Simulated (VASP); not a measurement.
Wanted: the native input for a VASP 6.6.1 run.

* Task: single point
* Functional: PBEsol
* Potentials or basis: VASP PAW PBE potentials, release 64 (Ge_d)
* Cutoff: 500 eV
* k mesh: 12 × 12 × 12
* Occupations: gaussian, width 0.1 eV
* Spin: no spin polarisation
* Dipole correction: no
* Further INCAR settings: ALGO = Normal; EDIFF = 1e-06; NBANDS = 21

The structure of Ge lies in POSCAR:

```
Ge
1.0
    0.0000000000      2.8378882712      2.8378882712
    2.8378882712      0.0000000000      2.8378882712
    2.8378882712      2.8378882712      0.0000000000
Ge
2
Direct
    0.0000000000      0.0000000000      0.0000000000
    0.2500000000      0.2500000000      0.2500000000
```

One way to write it, as run:

INCAR

```
ALGO = Normal
EDIFF = 1E-6
ENCUT = 500
GGA = PS
GGA_COMPAT = False
ISIF = 2
ISMEAR = 0
LASPH = True
LCHARG = False
LREAL = False
LWAVE = False
NBANDS = 21
NELM = 120
PREC = Accurate
SIGMA = 0.1
```

KPOINTS

```
k-points
0
Gamma
  12 12 12
```

Potentials or basis: VASP PAW PBE potentials, release 64 (Ge_d).

Command:

```bash
$ cat potpaw_PBE.64/Ge_d/POTCAR > POTCAR
$ mpirun -np 1 vasp_std > vasp.out
```

Results of the run:

```yaml
Pressure: -0.5 GPa
Band_gap_on_the_k_mesh: zero (filled and empty bands touch)
```

Caveat: semilocal functionals underestimate gaps, and a narrow one can read as zero; the PAW data sets were made with another functional, which shifts forces and pressure a little.

Wall time 70 s on 1 thread of Intel Xeon 8481C, with other jobs on the host, peak memory 0.2 GiB.
